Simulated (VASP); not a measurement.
A run of VASP 6.6.1:

Contents of INCAR:

```
PREC = Accurate ; ENCUT = 500
EDIFF = 1E-7 ; ISMEAR = 0
SIGMA = 0.2 ; LREAL = False
LASPH = True ; NELM = 120
ALGO = Normal ; ISIF = 3
LWAVE = False ; LCHARG = False
GGA = PE ; IBRION = 2
NSW = 36 ; EDIFFG = -0.08
GGA_COMPAT = False ; NELMIN = 4
```

File KPOINTS:

```
Automatic mesh
0
Gamma
  3 3 3
```

The input POSCAR:

```
RbAg4
1.0
    4.9494336900      0.0000000000      0.0000000000
    0.0000000000      4.9494336900      0.0000000000
    0.0000000000      0.0000000000      4.9494336900
Rb Ag
1 4
Direct
    0.5000000000      0.5000000000      0.5000000000
    0.0000000000      0.5000000000      0.5000000000
    0.5000000000      0.0000000000      0.5000000000
    0.5000000000      0.5000000000      0.0000000000
    0.0000000000      0.0000000000      0.0000000000
```

Potentials or basis: VASP PAW PBE potentials, release 64 (Rb_sv, Ag).

The run is started by

```sh
$ cat potpaw_PBE.64/Rb_sv/POTCAR potpaw_PBE.64/Ag/POTCAR > POTCAR
$ mpirun -np 1 vasp_std > vasp.out
```

Hardware: 1 thread of Intel Xeon 8481C, on a shared host.

Task: Estimate the wall time of this run.

Result: Wall time 2.5 min on 1 thread of Intel Xeon 8481C (shared host), peak memory 0.2 GiB. Counts: scf iterations 63, k points 4, ion steps 5.
